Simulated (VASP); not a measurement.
# TeAs (P1) in VASP: single point with LDA

Aim: the single point of TeAs with LDA.

All numbers are computed with VASP 6.6.1; they aren't measurements. Logs are shortened: lines on timing, memory, paths and dates and some standing lists are left out, and cuts for length are marked.

## (1) The cell of the first run

The typed cell holds 2 atoms: a = 4.131 Å, b = 4.218 Å, c = 4.228 Å, α = 61.56°, β = 61.16°, γ = 61.41°.

## (2) Single point, LDA

INCAR reads:

```
SYSTEM = TeAs
  PREC = Accurate
  ENCUT = 500
  EDIFF = 1E-6
  ISMEAR = -1
  SIGMA = 0.02
  LREAL = .FALSE.
  LASPH = .TRUE.
  NELM = 120
  ALGO = Normal
  ISIF = 2
  LWAVE = .FALSE.
  LCHARG = .FALSE.
  GGA = CA
  NBANDS = 12
  GGA_COMPAT = .FALSE.
```

KPOINTS reads:

```
Automatic mesh
0
Gamma
  4 4 4
  0.5 0.5 0.5
```

POSCAR reads:

```
TeAs
1.0
   -0.0252900000      2.9281700000      2.9134700000
    2.9950400000     -0.0803400000      2.9685200000
    2.9952100000      2.9834000000     -0.0805100000
Te As
1 1
Direct
    0.5014000000      0.4980300000      0.4956000000
    0.0014600000      0.9960500000      0.0016600000
```

Potentials or basis: VASP PAW LDA potentials, release 64 (Te, As).

On the command line:

```
cat potpaw_LDA.64/Te/POTCAR potpaw_LDA.64/As/POTCAR > POTCAR
mpirun -np 1 vasp_std > vasp.out
```

OUTCAR:

```text
SYSTEM = TeAs
   PREC = Accurate
   ENCUT = 500
   EDIFF = 1E-6
   ISMEAR = -1
   LREAL = .FALSE.
   LASPH = .TRUE.
   NELM = 120
   ISIF = 2
   GGA = CA

 ion  position               nearest neighbor table
   1  0.501  0.498  0.496-   2 2.98   2 2.98   2 2.99   2 3.00   2 3.02   2 3.02
   2  0.001  0.996  0.002-   1 2.98   1 2.98   1 2.99   1 3.00   1 3.02   1 3.02

  LATTYP: Found a triclinic cell.
 ALAT       =     7.4386977446
 B/A-ratio  =     0.5810685937
 C/A-ratio  =     0.8086961577
 COS(alpha) =     0.0000661655
 COS(beta)  =     0.4010555159
 COS(gamma) =     0.8729963890

  Lattice vectors:

 A1 = (  -2.9953800000,  -6.0471400000,   3.1295400000)
 A2 = (  -0.0001700000,  -3.0637400000,   3.0490300000)
 A3 = (  -6.0155400000,   0.0251100000,   0.0254600000)

Analysis of symmetry for initial positions (statically):
=====================================================================
 Subroutine PRICEL returns:
 Original cell was already a primitive cell.

 Routine SETGRP: Setting up the symmetry group for a
 triclinic supercell.

 Subroutine GETGRP returns: Found  1 space group operations
 (whereof  1 operations were pure point group operations)
 out of a pool of  2 trial point group operations.

The static configuration has the point symmetry C_1 .

Analysis of symmetry for dynamics (positions and initial velocities):
=====================================================================
 Subroutine PRICEL returns:
 Original cell was already a primitive cell.

 Routine SETGRP: Setting up the symmetry group for a
 triclinic supercell.

 Subroutine GETGRP returns: Found  1 space group operations
 (whereof  1 operations were pure point group operations)
 out of a pool of  2 trial point group operations.

The dynamic configuration has the point symmetry C_1 .

 Subroutine INISYM returns: Found  1 space group operations
 (whereof  1 operations are pure point group operations),
 and found     1 'primitive' translations

----------------------------------------------------------------------------------------

                                     Primitive cell

  volume of cell :      53.6994

  direct lattice vectors                    reciprocal lattice vectors
    -0.025290000  2.928170000  2.913470000    -0.164803005  0.170066702  0.170877997
     2.995040000 -0.080340000  2.968520000     0.166255145 -0.162467856  0.164730749
[... 91 lines left out ...]
   ISIF   =      2    stress and relaxation
   ISYM   =      2    0-nonsym 1-usesym 2-fastsym
   POTIM  = 0.5000    time-step for ionic-motion
   TEBEG  =    0.0;   TEEND  =   0.0 temperature during run
   PSTRESS=    0.0 pullay stress
   NELECT =      11.0000    total number of electrons
   NUPDOWN=      -1.0000    fix difference up-down
   EMIN   =  10.00;   EMAX   =-10.00  energy-range for DOS
   EFERMI =   0.00;   METHOD = LEGACY
   ISMEAR =    -1;   SIGMA  =   0.02  broadening in eV -4-tet -1-fermi 0-gaus
   EFERMI_NEDOS =   21; number of points for ismear=-14 and -15
   IALGO  =     38    algorithm
   IMIX   =      4    mixing-type and parameters
     AMIX     =   0.40;   BMIX     =  1.00
     AMIX_MAG =   1.60;   BMIX_MAG =  1.00
  volume/ion in A,a.u.               =      26.85       181.19
  Fermi-wavevector in a.u.,A,eV,Ry     =   0.965049  1.823678 12.671373  0.931320
  Thomas-Fermi vector in A             =   2.094733
   LORBIT       =      0    0 simple, 1 ext, 2 COOP (PROOUT), +10 PAW based schemes
   GGA     = CA    functional components
   LHFCALC =     F    Hartree Fock is set to
   AEXX    =    0.0000 exact exchange contribution
   IVDW    =     0    specifies the selected vdW correction
   LEPSILON=     F    determine dielectric tensor
   LRPA    =     F    only Hartree local field effects (RPA)
 non-spin polarized calculation
  energy-cutoff  :      500.00
  volume of cell :       53.70
 maximum number of plane-waves:      1379
 NGX is ok and might be reduce to    30
   NGX = 15   NGY = 15   NGZ = 15

 number of electron      11.0000001 magnetization

 Free energy of the ion-electron system (eV)
  ---------------------------------------------------
  ext. energy  EPLUGINS =         0.00000000
  ---------------------------------------------------
  free energy    TOTEN  =        -8.94156035 eV

  energy without entropy =       -8.93964114  energy(sigma->0) =       -8.94060074

 E-fermi :   6.0107     XC(G=0):  -9.8581

 val. band max:        5.9932755346   @ k =  -0.1250   0.1250   0.3750
 cond. band min:       6.0297957771   @ k =  -0.3750   0.1250   0.1250
 fundamental gap:      0.0365202426
 Fermi energy:         6.0106881448

 k-point     1 :       0.1250    0.1250    0.1250
  band No.  band energies     occupation
      1      -7.8510      2.00000
      2      -1.7191      2.00000
      3       3.2608      2.00000
      4       3.5695      2.00000
      5       3.8512      2.00000
      6       7.5156      0.00000
      7       7.5548      0.00000
      8       7.7222      0.00000
      9      11.0703      0.00000
     10      11.0948      0.00000
     11      11.3971      0.00000
     12      13.8727      0.00000
[... 331 lines left out ...]
 k-point    24 :      -0.1250    0.3750    0.3750
  band No.  band energies     occupation
      1      -5.9535      2.00000
      2      -3.7400      2.00000
      3       0.1693      2.00000
      4       1.6723      2.00000
      5       2.1430      2.00000
      6       8.9052      0.00000
      7       9.1536      0.00000
      8       9.2928      0.00000
      9      10.6839      0.00000
     10      15.6557      0.00000
     11      15.7745      0.00000
     12      16.9464      0.00000

 [... further k-points ...]

------------------------ aborting loop because EDIFF is reached ----------------------------------------

  FORCE on cell =-STRESS in cart. coord.  units (eV):
  Direction    XX          YY          ZZ          XY          YZ          ZX
  --------------------------------------------------------------------------------------
  -------------------------------------------------------------------------------------
  Total       -1.2531862     -2.0114942     -1.9774141      0.2617080      0.1652662      0.1708230
  in kB      -37.3901453    -60.0150728    -58.9982557      7.8083369      4.9308944      5.0966868
  external PRESSURE =     -52.1344913 kB  Pullay stress =       0.0000000 kB

 VOLUME and BASIS-vectors are now :
 -----------------------------------------------------------------------------
  energy-cutoff  :      500.00
  volume of cell :       53.70
      direct lattice vectors                 reciprocal lattice vectors
    -0.025290000  2.928170000  2.913470000    -0.164803005  0.170066702  0.170877997
     2.995040000 -0.080340000  2.968520000     0.166255145 -0.162467856  0.164730749
     2.995210000  2.983400000 -0.080510000     0.166229186  0.163894590 -0.163278594

 POSITION                                       TOTAL-FORCE (eV/Angst)
 -----------------------------------------------------------------------------------
      2.96337      2.90675      2.89933         0.040574      0.050186     -0.015303
      2.98814     -0.07080      2.96091        -0.040574     -0.050186      0.015303
 -----------------------------------------------------------------------------------
    total drift:                                0.000058      0.000071     -0.000048

  FREE ENERGIE OF THE ION-ELECTRON SYSTEM (eV)
  ---------------------------------------------------
  free  energy   TOTEN  =        -8.9415603459 eV

  energy  without entropy=       -8.9396411352  energy(sigma->0) =       -8.94060074
```

OSZICAR:

```text
N       E                     dE             d eps       ncg     rms          rms(c)
DAV:   1     0.276323235757E+02    0.27632E+02   -0.41266E+03   768   0.699E+02
DAV:   2    -0.733502905892E+01   -0.34967E+02   -0.33302E+02  1100   0.108E+02
DAV:   3    -0.894781200228E+01   -0.16128E+01   -0.16001E+01   912   0.234E+01
DAV:   4    -0.896339349137E+01   -0.15581E-01   -0.15579E-01   936   0.284E+00
DAV:   5    -0.896365612686E+01   -0.26264E-03   -0.26263E-03   936   0.381E-01    0.754E+00
DAV:   6    -0.894331870125E+01    0.20337E-01   -0.84683E-02   912   0.997E-01    0.449E+00
DAV:   7    -0.894180353838E+01    0.15152E-02   -0.14281E-02   960   0.583E-01    0.109E+00
DAV:   8    -0.894157575540E+01    0.22778E-03   -0.17866E-03   864   0.183E-01    0.210E-01
DAV:   9    -0.894156131871E+01    0.14437E-04   -0.17889E-04   956   0.802E-02    0.666E-02
DAV:  10    -0.894156034587E+01    0.97284E-06   -0.86788E-06   916   0.169E-02
   1 F= -.89415603E+01 E0= -.89406007E+01  d E =-.191921E-02
```

stdout:

```text
POSCAR found type information on POSCAR TeAs
 POSCAR found :  2 types and       2 ions
 scaLAPACK will be used
 LDA part: xc-table for (Slater(with rela. corr.)+CA(PZ))
 , standard interpolation
 POSCAR, INCAR and KPOINTS ok, starting setup
 FFT: planning ... GRIDC
 FFT: planning ... GRID_SOFT
 FFT: planning ... GRID
 WAVECAR not read
 entering main loop
```

Wall time 17 s (1 thread of Intel Xeon 8481C, shared host); peak memory 0.16 GiB.

What came out:

- Free energy: -8.9416 eV
- Pressure: -5.2 GPa
- Largest force: 0.066 eV/Å
- Band gap on the k mesh: zero (an odd number of electrons rules out a gap without spin polarisation)

Forces in eV/Å, atoms in the order of the input:
```
Te   0.041  0.050 -0.015
As  -0.041 -0.050  0.015
```

Caveat: the k points lie up to 0.46 Å⁻¹ apart, too coarse for converged energies and pressures of a metal; spin-orbit coupling is left out, which moves the levels of the heavy elements; an odd number of electrons without spin polarisation forces a metal; a magnetic or distorted state may lie lower.

The gap in the log of VASP goes by the Fermi energy; the results here count the filled bands.